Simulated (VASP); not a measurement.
# V in VASP: further runs, part 2 of 3

VASP 6.6.1. Earlier steps stand in the parts before.

### Step 3. Electric field gradients, PBE, collinear spin, ferromagnetic start (20.93 Å³/atom)

This run uses another cell than the first one, of 20.93 Å³/atom.

The input, INCAR:

```
  ALGO = Normal
  EDIFF = 1E-8
  ENCUT = 520
  GGA = PE
  ISIF = 2
  ISMEAR = -1
  ISPIN = 2
  LASPH = True
  LCHARG = False
  LEFG = True
  LMAXMIX = 4
  LORBIT = 11
  LREAL = False
  LWAVE = False
  MAGMOM = 1.5 1.5
  NBANDS = 24
  NELM = 150
  PREC = Accurate
  SIGMA = 0.08
```

The input, KPOINTS:

```
k-points
0
Gamma
  10 10 10
```

The input, POSCAR:

```
V
1.0
    0.0000000000      2.7560689890      2.7560689890
    2.7560689890      0.0000000000      2.7560689890
    2.7560689890      2.7560689890      0.0000000000
V
2
Direct
    0.0000000000      0.0000000000      0.0000000000
    0.2500000000      0.2500000000      0.2500000000
```

Potentials or basis: VASP PAW PBE potentials, release 64 (V_sv).

Command:

```sh
cat potpaw_PBE.64/V_sv/POTCAR > POTCAR
mpirun -np 1 vasp_std > vasp.out
```

OUTCAR:

```text
EDIFF = 1E-8
   ENCUT = 520
   GGA = PE
   ISIF = 2
   ISMEAR = -1
   ISPIN = 2
   LASPH = True
   LORBIT = 11
   LREAL = False
   NELM = 150
   PREC = Accurate

 ion  position               nearest neighbor table
   1  0.000  0.000  0.000-   2 2.39   2 2.39   2 2.39   2 2.39
   2  0.250  0.250  0.250-   1 2.39   1 2.39   1 2.39   1 2.39

  LATTYP: Found a face centered cubic cell.
 ALAT       =     5.5121379780

  Lattice vectors:

 A1 = (   0.0000000000,   2.7560689890,   2.7560689890)
 A2 = (   2.7560689890,   0.0000000000,   2.7560689890)
 A3 = (   2.7560689890,   2.7560689890,   0.0000000000)

Analysis of symmetry for initial positions (statically):
=====================================================================
 Subroutine PRICEL returns:
 Original cell was already a primitive cell.

 Routine SETGRP: Setting up the symmetry group for a
 face centered cubic supercell.

 Subroutine GETGRP returns: Found 48 space group operations
 (whereof 24 operations were pure point group operations)
 out of a pool of 48 trial point group operations.

The static configuration has the point symmetry T_d .
 The point group associated with its full space group is O_h .

Analysis of symmetry for dynamics (positions and initial velocities):
=====================================================================
 Subroutine PRICEL returns:
 Original cell was already a primitive cell.

 Routine SETGRP: Setting up the symmetry group for a
 face centered cubic supercell.

 Subroutine GETGRP returns: Found 48 space group operations
 (whereof 24 operations were pure point group operations)
 out of a pool of 48 trial point group operations.

The dynamic configuration has the point symmetry T_d .
 The point group associated with its full space group is O_h .

Analysis of structural, dynamic, and magnetic symmetry:
=====================================================================
 Subroutine PRICEL returns:
 Original cell was already a primitive cell.

 Routine SETGRP: Setting up the symmetry group for a
 face centered cubic supercell.

 Subroutine GETGRP returns: Found 48 space group operations
 (whereof 24 operations were pure point group operations)
 out of a pool of 48 trial point group operations.

The overall configuration has the point symmetry T_d .
 The point group associated with its full space group is O_h .

 Subroutine INISYM returns: Found 48 space group operations
 (whereof 24 operations are pure point group operations),
 and found     1 'primitive' translations

----------------------------------------------------------------------------------------

                                     Primitive cell

  volume of cell :      41.8697

  direct lattice vectors                    reciprocal lattice vectors
     0.000000000  2.756068989  2.756068989    -0.181417810  0.181417810  0.181417810
     2.756068989  0.000000000  2.756068989     0.181417810 -0.181417810  0.181417810
     2.756068989  2.756068989  0.000000000     0.181417810  0.181417810 -0.181417810

  length of vectors
     3.897670143  3.897670143  3.897670143     0.314224864  0.314224864  0.314224864

  position of ions in fractional coordinates (direct lattice)
[... 112 lines left out ...]
  volume of cell :       41.87
 maximum number of plane-waves:      1158
 NGX is ok and might be reduce to    30
   NGX = 15   NGY = 15   NGZ = 15

 number of electron      25.9999982 magnetization       3.7916785

 Free energy of the ion-electron system (eV)
  ---------------------------------------------------
  ext. energy  EPLUGINS =         0.00000000
  ---------------------------------------------------
  free energy    TOTEN  =       -13.42388030 eV

  energy without entropy =      -13.36173953  energy(sigma->0) =      -13.39280991

 E-fermi :   5.2091     XC(G=0): -10.3390

 val. band max:        5.2009594183   @ k =   0.4000   0.4000   0.0000
 cond. band min:       5.2251917291   @ k =   0.4000   0.2000   0.0000
 fundamental gap:      0.0242323109
 Fermi energy:         5.2090938811

 spin component 1

 k-point     1 :       0.0000    0.0000    0.0000
  band No.  band energies     occupation
      1     -59.4686      1.00000
      2     -59.0515      1.00000
      3     -33.4818      1.00000
      4     -33.4818      1.00000
      5     -33.4818      1.00000
      6     -32.8483      1.00000
[... 637 lines left out ...]
     23      14.9032      0.00000
     24      15.8657      0.00000

 [... further k-points ...]

 spin component 2

 k-point     1 :       0.0000    0.0000    0.0000
  band No.  band energies     occupation
      1     -57.9611      1.00000
      2     -57.5554      1.00000
      3     -31.9716      1.00000
      4     -31.9716      1.00000
      5     -31.9716      1.00000
      6     -31.3672      1.00000
[... 637 lines left out ...]
     23      15.5631      0.00000
     24      16.6846      0.00000

 [... further k-points ...]

------------------------ aborting loop because EDIFF is reached ----------------------------------------

  FORCE on cell =-STRESS in cart. coord.  units (eV):
  Direction    XX          YY          ZZ          XY          YZ          ZX
  --------------------------------------------------------------------------------------
  -------------------------------------------------------------------------------------
  Total       -0.3116332     -0.3116332     -0.3116332     -0.0000000     -0.0000000      0.0000000
  in kB      -11.9248803    -11.9248803    -11.9248803     -0.0000000     -0.0000000      0.0000000
  external PRESSURE =     -11.9248803 kB  Pullay stress =       0.0000000 kB

 VOLUME and BASIS-vectors are now :
 -----------------------------------------------------------------------------
  energy-cutoff  :      520.00
  volume of cell :       41.87
      direct lattice vectors                 reciprocal lattice vectors
     0.000000000  2.756068989  2.756068989    -0.181417810  0.181417810  0.181417810
     2.756068989  0.000000000  2.756068989     0.181417810 -0.181417810  0.181417810
     2.756068989  2.756068989  0.000000000     0.181417810  0.181417810 -0.181417810

 POSITION                                       TOTAL-FORCE (eV/Angst)
 -----------------------------------------------------------------------------------
      0.00000      0.00000      0.00000         0.000000      0.000000      0.000000
      1.37803      1.37803      1.37803        -0.000000     -0.000000     -0.000000
 -----------------------------------------------------------------------------------
    total drift:                                0.000000     -0.000000      0.000000

  FREE ENERGIE OF THE ION-ELECTRON SYSTEM (eV)
  ---------------------------------------------------
  free  energy   TOTEN  =       -13.4238802950 eV

  energy  without entropy=      -13.3617395337  energy(sigma->0) =      -13.39280991

 Electric field gradients (V/A^2)
---------------------------------------------------------------------
 ion       V_xx      V_yy      V_zz      V_xy      V_xz      V_yz
---------------------------------------------------------------------
   1      -0.000    -0.000     0.000    -0.001    -0.001    -0.001
   2      -0.000    -0.000     0.000    -0.001    -0.001    -0.001
---------------------------------------------------------------------

 Electric field gradients after diagonalization (V/A^2)
 (convention: |V_zz| > |V_xx| > |V_yy|)
----------------------------------------------------------------------
 ion       V_xx      V_yy      V_zz     asymmetry (V_yy - V_xx)/ V_zz
----------------------------------------------------------------------
   1       0.001     0.001    -0.002       0.000
   2       0.001     0.001    -0.002       0.000
----------------------------------------------------------------------

           NMR quadrupolar parameters

 Cq : quadrupolar parameter    Cq=e*Q*V_zz/h
 eta: asymmetry parameters     (V_yy - V_xx)/ V_zz
 Q  : nuclear electric quadrupole moment in mb (millibarn)
----------------------------------------------------------------------
 ion       Cq(MHz)       eta       Q (mb)
----------------------------------------------------------------------
   1      -0.000       0.000       1.000
   2      -0.000       0.000       1.000
----------------------------------------------------------------------

 total charge

# of ion       s       p       d       tot
------------------------------------------
    1        2.343   6.098   3.190  11.631
    2        2.343   6.098   3.190  11.631
--------------------------------------------------
tot          4.685  12.196   6.381  23.262

 magnetization (x)

# of ion       s       p       d       tot
------------------------------------------
    1        0.087   0.081   1.541   1.709
    2        0.087   0.081   1.541   1.709
--------------------------------------------------
tot          0.173   0.162   3.082   3.418
```

Run time: 2.7 min. Hardware: 1 thread of AMD EPYC (Zen 3), shared host; peak memory 0.19 GiB.

What came out:

```
Free energy                                           : -13.4239 eV
Pressure                                              : -1.2 GPa
Net moment                                            : 3.79 μB per cell
Site moments                                          : V +1.71 μB
Largest electric field gradient by atom               : under 0.05 V/Å² on every atom
Valence electrons inside the program's atomic spheres : V 11.63
```

### Step 4. Electric field gradients, PBE, collinear spin, ferromagnetic start (21.45 Å³/atom)

This run uses another cell than the first one, of 21.45 Å³/atom.

The input, INCAR:

```
ALGO     = Normal         # electronic algorithm
EDIFF    = 1E-8           # SCF threshold, eV
ENCUT    = 520            # plane-wave cutoff, eV
GGA      = PE             # functional
ISIF     = 2              # what is computed and relaxed
ISMEAR   = -1             # smearing method
ISPIN    = 2              # spin polarisation
LASPH    = True           # aspherical terms in the spheres
LCHARG   = False          # write CHGCAR
LEFG     = True         
LMAXMIX  = 4              # l up to which the mixer works
LORBIT   = 11             # projections on sites
LREAL    = False          # projectors in reciprocal space
LWAVE    = False          # write WAVECAR
MAGMOM   = 1.5 1.5        # initial moments
NBANDS   = 24             # bands
NELM     = 150            # most SCF steps
PREC     = Accurate       # precision mode
SIGMA    = 0.08           # smearing width, eV
```

KPOINTS is that of step 3.

The input, POSCAR:

```
V
1.0
    0.0000000000      2.7782963117      2.7782963117
    2.7782963117      0.0000000000      2.7782963117
    2.7782963117      2.7782963117      0.0000000000
V
2
Direct
    0.0000000000      0.0000000000      0.0000000000
    0.2500000000      0.2500000000      0.2500000000
```

Potentials or basis: VASP PAW PBE potentials, release 64 (V_sv).

Command:

```sh
cat potpaw_PBE.64/V_sv/POTCAR > POTCAR
mpirun -np 1 vasp_std > vasp.out
```

OUTCAR:

```text
EDIFF = 1E-8
   ENCUT = 520
   GGA = PE
   ISIF = 2
   ISMEAR = -1
   ISPIN = 2
   LASPH = True
   LORBIT = 11
   LREAL = False
   NELM = 150
   PREC = Accurate

 ion  position               nearest neighbor table
   1  0.000  0.000  0.000-   2 2.41   2 2.41   2 2.41   2 2.41
   2  0.250  0.250  0.250-   1 2.41   1 2.41   1 2.41   1 2.41

  LATTYP: Found a face centered cubic cell.
 ALAT       =     5.5565926234

  Lattice vectors:

 A1 = (   0.0000000000,   2.7782963117,   2.7782963117)
 A2 = (   2.7782963117,   0.0000000000,   2.7782963117)
 A3 = (   2.7782963117,   2.7782963117,   0.0000000000)

Analysis of symmetry for initial positions (statically):
=====================================================================
 Subroutine PRICEL returns:
 Original cell was already a primitive cell.

 Routine SETGRP: Setting up the symmetry group for a
 face centered cubic supercell.

 Subroutine GETGRP returns: Found 48 space group operations
 (whereof 24 operations were pure point group operations)
 out of a pool of 48 trial point group operations.
[... 1515 lines left out ...]
    total drift:                                0.000000     -0.000000      0.000000

  FREE ENERGIE OF THE ION-ELECTRON SYSTEM (eV)
  ---------------------------------------------------
  free  energy   TOTEN  =       -13.4123913979 eV

  energy  without entropy=      -13.3500875874  energy(sigma->0) =      -13.38123949

 Electric field gradients (V/A^2)
---------------------------------------------------------------------
 ion       V_xx      V_yy      V_zz      V_xy      V_xz      V_yz
---------------------------------------------------------------------
   1       0.000     0.000    -0.000    -0.000    -0.000    -0.000
   2       0.000     0.000    -0.000    -0.000    -0.000    -0.000
---------------------------------------------------------------------

 Electric field gradients after diagonalization (V/A^2)
 (convention: |V_zz| > |V_xx| > |V_yy|)
----------------------------------------------------------------------
 ion       V_xx      V_yy      V_zz     asymmetry (V_yy - V_xx)/ V_zz
----------------------------------------------------------------------
   1       0.000     0.000    -0.001       0.000
   2       0.000     0.000    -0.001       0.000
----------------------------------------------------------------------

           NMR quadrupolar parameters

 Cq : quadrupolar parameter    Cq=e*Q*V_zz/h
 eta: asymmetry parameters     (V_yy - V_xx)/ V_zz
 Q  : nuclear electric quadrupole moment in mb (millibarn)
----------------------------------------------------------------------
 ion       Cq(MHz)       eta       Q (mb)
----------------------------------------------------------------------
   1      -0.000       0.000       1.000
   2      -0.000       0.000       1.000
----------------------------------------------------------------------

 total charge

# of ion       s       p       d       tot
------------------------------------------
    1        2.340   6.095   3.169  11.604
    2        2.340   6.095   3.169  11.604
--------------------------------------------------
tot          4.680  12.190   6.338  23.208

 magnetization (x)

# of ion       s       p       d       tot
------------------------------------------
    1        0.083   0.079   1.553   1.716
    2        0.083   0.079   1.553   1.716
--------------------------------------------------
tot          0.166   0.159   3.106   3.432
```

OSZICAR:

```text
N       E                     dE             d eps       ncg     rms          rms(c)
DAV:   1     0.297767009690E+03    0.29777E+03   -0.14532E+04  4568   0.114E+03
DAV:   2    -0.686855714992E+01   -0.30464E+03   -0.29589E+03  4688   0.390E+02
DAV:   3    -0.141508945391E+02   -0.72823E+01   -0.72449E+01  5144   0.731E+01
DAV:   4    -0.141993137125E+02   -0.48419E-01   -0.48417E-01  4752   0.633E+00
DAV:   5    -0.142000374402E+02   -0.72373E-03   -0.72372E-03  5320   0.736E-01    0.144E+01
DAV:   6    -0.133397918157E+02    0.86025E+00   -0.58892E+00  4880   0.202E+01    0.343E+00
DAV:   7    -0.134035990378E+02   -0.63807E-01   -0.22154E-01  4656   0.414E+00    0.163E+00
DAV:   8    -0.134088192155E+02   -0.52202E-02   -0.16268E-02  4904   0.107E+00    0.999E-01
DAV:   9    -0.134111606049E+02   -0.23414E-02   -0.27206E-03  4800   0.440E-01    0.348E-01
DAV:  10    -0.134121956472E+02   -0.10350E-02   -0.75992E-04  4768   0.157E-01    0.974E-02
DAV:  11    -0.134123973986E+02   -0.20175E-03   -0.28313E-04  4752   0.781E-02    0.187E-02
DAV:  12    -0.134123928008E+02    0.45978E-05   -0.19247E-05  4800   0.341E-02    0.111E-02
DAV:  13    -0.134123912731E+02    0.15278E-05   -0.47305E-06  4928   0.166E-02    0.494E-03
DAV:  14    -0.134123912577E+02    0.15400E-07   -0.27902E-07  4952   0.513E-03    0.190E-03
DAV:  15    -0.134123912474E+02    0.10232E-07   -0.19696E-08  4112   0.941E-04    0.812E-04
DAV:  16    -0.134123913735E+02   -0.12603E-06   -0.13980E-08  3864   0.851E-04    0.358E-04
DAV:  17    -0.134123913990E+02   -0.25554E-07   -0.31224E-09  2984   0.414E-04    0.644E-05
DAV:  18    -0.134123913979E+02    0.11273E-08   -0.12447E-10  2384   0.113E-04
   1 F= -.13412391E+02 E0= -.13381239E+02  d E =-.623038E-01  mag=     3.8298
```

stdout:

```text
POSCAR found type information on POSCAR V
 POSCAR found :  1 types and       2 ions
 scaLAPACK will be used
 LDA part: xc-table for (Slater+PW92), standard interpolation
 POSCAR, INCAR and KPOINTS ok, starting setup
 FFT: planning ... GRIDC
 FFT: planning ... GRID_SOFT
 FFT: planning ... GRID
 WAVECAR not read
 entering main loop
ion   1

ion   2
```

It took 2.7 min on 1 thread of AMD EPYC (Zen 3), shared host; peak memory 0.19 GiB.

What came out:

```
Free energy                                           : -13.4124 eV
Pressure                                              : -2.5 GPa
Net moment                                            : 3.83 μB per cell
Site moments                                          : V +1.72 μB
Largest electric field gradient by atom               : under 0.05 V/Å² on every atom
Valence electrons inside the program's atomic spheres : V 11.60
```

(Continued in part 3 of 3.)
